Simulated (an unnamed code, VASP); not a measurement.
## AlNi in VASP and in the unnamed code

```
CELL_PARAMETERS angstrom
1.93869 -1.95319 0.00000
1.93869 1.95319 0.00000
0.00000 0.00000 3.09943
ATOMIC_POSITIONS crystal
Al 0.00000 0.00000 0.00000
Ni 0.50000 0.50000 0.50000
```

Alike in both runs: task single point; functional PBEsol; k mesh 20 × 20 × 18; occupations gaussian, width 0.15 eV; no spin polarisation.

|  | VASP | unnamed code |
| --- | --- | --- |
| version | VASP 6.6.1 | unnamed code |
| potentials or method | VASP PAW PBE potentials, release 64 (Al, Ni) | scalar-relativistic, plane waves, PAW |
| plane-wave cutoff (eV) | 520 | 420 |
| valence electrons in the cell | 13 | 21 |

VASP gave:

```
gap on the k mesh at the Fermi level (eV)                     : none
pressure (GPa)                                                : 0.6
traceless stress, the component that is largest in VASP (GPa) : -4.53
```

**Question.** Estimate the unnamed code's values.

**Answer.** gap on the k mesh at the Fermi level (eV): none; pressure (GPa): 0.4; traceless stress, the component that is largest in VASP (GPa): -4.39.

VASP's potentials were made for PBE, not for PBEsol. A gap of «none» marks a metal or a gap that the smearing closes. With one functional, cell and mesh, what is left measures potentials, basis and numerics. VASP's potentials hold 13 valence electrons a cell and the unnamed code's 21, so a difference there can come from the potentials and not from the codes.

Cost of the runs:

|  | VASP | unnamed code |
| --- | --- | --- |
| wall time | not given | 23 s |
| run on | 1 core | 1 thread |
| processor | AMD EPYC 9R14 (Zen 4) | Intel Xeon Platinum 8375C (Ice Lake) |
| launch command | `mpirun -np 1 vasp_std > vasp.out` | `dft run input.yaml --threads 1 --pin off --max-ram 2560MiB --backend cpu --events-out ev --progress --plain --runs-dir out` |

Each run was timed once on a host shared with other jobs, which can slow it. A time includes anything else that the run computed. The unnamed code was a development build. These times show the scale of the cost.
